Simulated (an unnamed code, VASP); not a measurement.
**BaTiO3 in VASP and in the unnamed code**

```
CELL_PARAMETERS angstrom
3.85846 0.00000 0.00000
0.00000 3.85846 0.00000
0.00000 0.00000 4.18005
ATOMIC_POSITIONS crystal
Ba 0.00000 0.00000 0.00000
Ti 0.50000 0.50000 0.50000
O 0.50000 0.50000 0.00000
O 0.50000 0.00000 0.50000
O 0.00000 0.50000 0.50000
```

Change from the starting cell: strain -0.040 along x and y, +0.040 along z, atoms carried along.

Alike in both runs: task single point; functional PBE; k mesh 8 × 8 × 8; occupations gaussian, width 0.05 eV; no spin polarisation.

|  | VASP | unnamed code |
| --- | --- | --- |
| version | VASP 6.6.1 | unnamed code |
| potentials or method | VASP PAW PBE potentials, release 64 (Ba_sv, Ti_sv, O_h) | scalar-relativistic, plane waves, PAW |
| plane-wave cutoff (eV) | 1340 | 420 |
| valence electrons in the cell | 40 | 40 |

|  | VASP | unnamed code | unnamed code less VASP |
| --- | --- | --- | --- |
| gap on the k mesh at the Fermi level (eV) | 1.65 | 1.70 | +0.054 |
| least direct gap on the mesh (eV) | 1.84 | 1.87 | +0.033 |
| pressure (GPa) | 11.1 | 9.3 | -1.85 |
| traceless stress, the component that is largest in VASP (GPa) | -11.28 | -10.88 | +0.396 |

The functional is the same, so the differences come from potentials, cutoffs and numerics.

Spin-orbit coupling is off throughout.

How long it took:

- unnamed code: 3.6 s of wall time on 2 threads of an Intel Xeon Platinum 8259CL (Skylake/Cascade Lake), started by `dft run input.yaml --threads 2 --pin off --max-ram 5120MiB --backend cpu --events-out ev --progress --plain --runs-dir out`.

Each run was timed once on a shared host, so it is rough. A time includes anything else that the run computed. The unnamed code was a development build. These times show the scale of the cost.
